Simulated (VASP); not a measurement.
A run of VASP 6.6.1 is set up as follows.

INCAR

```
PREC = Accurate
ENCUT = 600
EDIFF = 1E-6
ISMEAR = 0
SIGMA = 0.1
LREAL = False
LASPH = True
NELM = 120
ALGO = Normal
ISIF = 2
LWAVE = False
LCHARG = True
GGA = PE
LELF = True
LVHAR = True
NBANDS = 14
GGA_COMPAT = False
```

KPOINTS

```
regular mesh
0
Gamma
  16 16 16
```

The input POSCAR:

```
HfN
1.0
    0.0000000000      2.2738020630      2.2738020630
    2.2738020630      0.0000000000      2.2738020630
    2.2738020630      2.2738020630      0.0000000000
Hf N
1 1
Direct
    0.0000000000      0.0000000000      0.0000000000
    0.5000000000      0.5000000000      0.5000000000
```

Potentials or basis: VASP PAW PBE potentials, release 64 (Hf_pv, N).

Run with:

```bash
$ cat potpaw_PBE.64/Hf_pv/POTCAR potpaw_PBE.64/N/POTCAR > POTCAR
$ mpirun -np 1 vasp_std > vasp.out
```

Task: What does it give for the band gap on the k mesh?

Result: Zero (an odd number of electrons rules out a gap without spin polarisation).

Task: What does it give for the pressure?

Result: -2.4 GPa.

Caveat: spin-orbit coupling is left out, which moves the levels of the heavy elements; an odd number of electrons without spin polarisation forces a metal; a magnetic or distorted state may lie lower.

Time and hardware: the PBE single point behind this (2 atoms in its input) took 57 s on one MPI rank of Intel Xeon 8481C. The host was shared, so the time is rough.
